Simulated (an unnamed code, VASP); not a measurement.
**Two plane-wave programs on Si8N**

File INCAR:

```
SYSTEM = Si8N
PREC = Accurate ; ENCUT = 520
EDIFF = 1E-6 ; ISMEAR = 0
SIGMA = 0.15 ; LREAL = .FALSE.
LASPH = .TRUE. ; NELM = 80
ALGO = Normal ; ISIF = 2
LWAVE = .FALSE. ; LCHARG = .FALSE.
GGA = CA ; NBANDS = 28
```

KPOINTS

```
regular mesh
0
G
  6 6 6
  0 0 0
```

The input POSCAR:

```
Si8N
1.0
    4.6579848274      2.6892887940      1.8598059153
   -4.6579848274      2.6892887940      1.8598059153
    0.0000000000     -5.3785775880      1.8598059153
Si N
8 1
Direct
    0.0230623328      0.7214165780      0.5253456073
    0.9769376672      0.2785834220      0.4746543927
    0.7155045384      0.7155045384      0.7155045384
    0.2785834220      0.4746543927      0.9769376672
    0.4746543927      0.9769376672      0.2785834220
    0.7214165780      0.5253456073      0.0230623328
    0.2844954616      0.2844954616      0.2844954616
    0.5253456073      0.0230623328      0.7214165780
   -0.1785834220      0.0253456073     -1.3769376672
```

Input for the unnamed code:

```yaml
crystal:
  lattice:
    - [4.6579848274, 2.689288794, 1.8598059153]
    - [-4.6579848274, 2.689288794, 1.8598059153]
    - [0.0, -5.378577588, 1.8598059153]
  atoms:
    - { symbol: Si, position: [0.0230623328, 0.721416578, 0.5253456073] }
    - { symbol: Si, position: [0.9769376672, 0.278583422, 0.4746543927] }
    - { symbol: Si, position: [0.7155045384, 0.7155045384, 0.7155045384] }
    - { symbol: Si, position: [0.278583422, 0.4746543927, 0.9769376672] }
    - { symbol: Si, position: [0.4746543927, 0.9769376672, 0.278583422] }
    - { symbol: Si, position: [0.721416578, 0.5253456073, 0.0230623328] }
    - { symbol: Si, position: [0.2844954616, 0.2844954616, 0.2844954616] }
    - { symbol: Si, position: [0.5253456073, 0.0230623328, 0.721416578] }
    - { symbol: "N", position: [-0.178583422, 0.0253456073, -1.3769376672] }
basis:
  ecutwfc: 420
kpoints:
  mp_grid: { grid: [6, 6, 6] }
hamiltonian:
  xc: lda
  pseudopotentials: { kind: paw, paw: { folder: soft_1 } }
scf:
  occupations: { method: gaussian, width: 0.15 }
output:
  forces: true
  stress: true
  eigenvalues: true
  write_density: true
  write_potential: true
  elf: true
  volumetric_format: npy
```

Alike in both runs: task single point; functional LDA; k mesh 6 × 6 × 6; occupations gaussian, width 0.15 eV; no spin polarisation.

|  | VASP | unnamed code |
| --- | --- | --- |
| version | VASP 6.6.1 | unnamed code |
| potentials or method | VASP PAW LDA potentials, release 64 (Si, N) | scalar-relativistic, plane waves, PAW |
| plane-wave cutoff (eV) | 520 | 420 |
| valence electrons in the cell | 37 | 37 |

The unnamed code gave:

| Item | Value |
| --- | --- |
| gap on the k mesh at the Fermi level (eV) | none |
| pressure (GPa) | 2.8 |
| traceless stress, the component that is largest in VASP (GPa) | 1.98 |
| rms of the force components (eV/Å) | 0.361 |

Which values does VASP return?

gap on the k mesh at the Fermi level (eV): none; pressure (GPa): 2.9; traceless stress, the component that is largest in VASP (GPa): 1.99; rms of the force components (eV/Å): 0.360.

The unnamed code warns that its potentials were made for another functional, while VASP's fit it. LDA's correlation is that of Perdew and Zunger in VASP and of Perdew and Wang (1992) in the unnamed code. Atom by atom the forces differ by 0.008 eV/Å (rms over components). A gap of «none» marks a metal or a gap that the smearing closes.

Cost of the runs:

- unnamed code: 12 s of wall time on 4 threads of an Arm Neoverse V2, started by `dft run input.yaml --threads 4 --pin off --max-ram 8192MiB --backend cpu --events-out ev --progress --plain --runs-dir out`.

Each run was timed once on a shared host, so it is rough. A run may also have computed things that aren't shown. The unnamed code was a development build. These times show the scale of the cost.
